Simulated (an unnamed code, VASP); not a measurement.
**LiCu in VASP and in the unnamed code**

```xyz
2
Lattice="2.7192 0.0000 0.0000 0.0000 2.7192 0.0000 0.0000 0.0000 3.4113" Properties=species:S:1:pos:R:3 pbc="T T T"
Li    1.3596    1.3596    1.7057
Cu    0.0000    0.0000    0.0000
```

Change from the starting cell: species swapped into the YbSn type (P4/mmm, No. 123).

Alike in both runs: task relaxation of cell and atoms; functional PBE; k mesh 20 × 20 × 16; occupations gaussian, width 0.1 eV; no spin polarisation.

```csv
,VASP,unnamed code
version,VASP 6.6.1,unnamed code
potentials or method,"VASP PAW PBE potentials, release 64 (Li_sv, Cu)","scalar-relativistic, plane waves, PAW"
plane-wave cutoff (eV),600,420
valence electrons in the cell,14,22
```

|  | VASP | unnamed code | unnamed code less VASP |
| --- | --- | --- | --- |
| gap on the k mesh at the Fermi level, each at its own relaxed structure (eV) | none | none | - |
| relaxed volume (Å³/atom) | 12.93 | 12.90 | -0.034 |
| relaxed length of the cell vector where the two differ most in proportion (Å) | 3.834 | 3.879 | +0.0445 |

A gap of «none» marks a metal or a gap that the smearing closes. VASP's potentials hold 14 valence electrons a cell and the unnamed code's 22, so a difference there can come from the potentials and not from the codes.

Noted on VASP's run: the cutoff is under 1.25 times that of the potentials, so the pressure is a little rough.

How long it took:

|  | VASP | unnamed code |
| --- | --- | --- |
| wall time | not given | 135 s |
| run on | 1 core | 1 thread |
| processor | Intel Xeon Platinum 8259CL (Skylake/Cascade Lake) | Arm Neoverse V1 |
| launch command | `mpirun -np 1 vasp_std > vasp.out` | `dft run input.yaml --threads 1 --pin off --max-ram 2048MiB --backend cpu --events-out ev --progress --plain --runs-dir out` |

Each time is that of a single run on a shared host, so it is rough. The unnamed code's time covers its whole relaxation, of 10 steps. The unnamed code was a development build. These times show the scale of the cost.
